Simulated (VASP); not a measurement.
ZrTa3N4:

```xyz
8
Lattice="4.5287 0.0000 0.0000 0.0000 4.5287 0.0000 0.0000 0.0000 4.5287" Properties=species:S:1:pos:R:3 pbc="T T T"
Zr    0.0000    0.0000    0.0000
Ta    2.2644    0.0000    2.2644
Ta    2.2644    2.2644    0.0000
Ta    0.0000    2.2644    2.2644
N     2.2644    0.0000    0.0000
N     2.2644    2.2644    2.2644
N     0.0000    2.2644    0.0000
N     0.0000    0.0000    2.2644
```

- Program: VASP 6.6.1
- Task: relaxation of cell and atoms
- Functional: PBE
- Potentials or basis: VASP PAW PBE potentials, release 64 (Zr_sv, Ta_pv, N)
- Cutoff: 600 eV
- k mesh: 3 × 3 × 3
- Occupations: gaussian, width 0.15 eV
- Spin: no spin polarisation

At the start: pressure -11.7 GPa; volume 11.61 Å³/atom.

Question: How do energy, volume and symmetry change on relaxing?

Answer: Over 3 steps the energy falls by 18.1 meV/atom and the volume is 11.15 Å³/atom (-4.0 %); space group Pm-3m (No. 221, to 0.1 Å) before and after.

Step by step:
```tsv
step	energy change (eV)	largest force (eV/Å)	pressure (GPa)	volume (Å³)
1	0.0000	0.0000	-11.70	92.88
2	0.4865	0.0000	30.66	81.94
3	-0.1451	0.0000	-0.35	89.16
```

Final structure:
```
Zr Ta N
1.0
     4.46743    0.00000    0.00000
     0.00000    4.46743    0.00000
     0.00000    0.00000    4.46743
Zr Ta N
1 3 4
Direct
  0.00000 0.00000 0.00000
  0.50000 0.00000 0.50000
  0.50000 0.50000 0.00000
  0.00000 0.50000 0.50000
  0.50000 0.00000 0.00000
  0.50000 0.50000 0.50000
  0.00000 0.50000 0.00000
  0.00000 0.00000 0.50000
```

Caveat: the k points lie up to 0.47 Å⁻¹ apart in the final cell, too coarse for converged energies and pressures of a metal; an odd number of electrons without spin polarisation forces a metal; a magnetic or distorted state may lie lower.

Run time: the PBE cell relaxation behind this (8 atoms in its input) took 88 s on one MPI rank of Intel Xeon (Emerald Rapids). The command was `mpirun -np 1 vasp_std > vasp.out`. The host was shared with other jobs, which can slow a run.
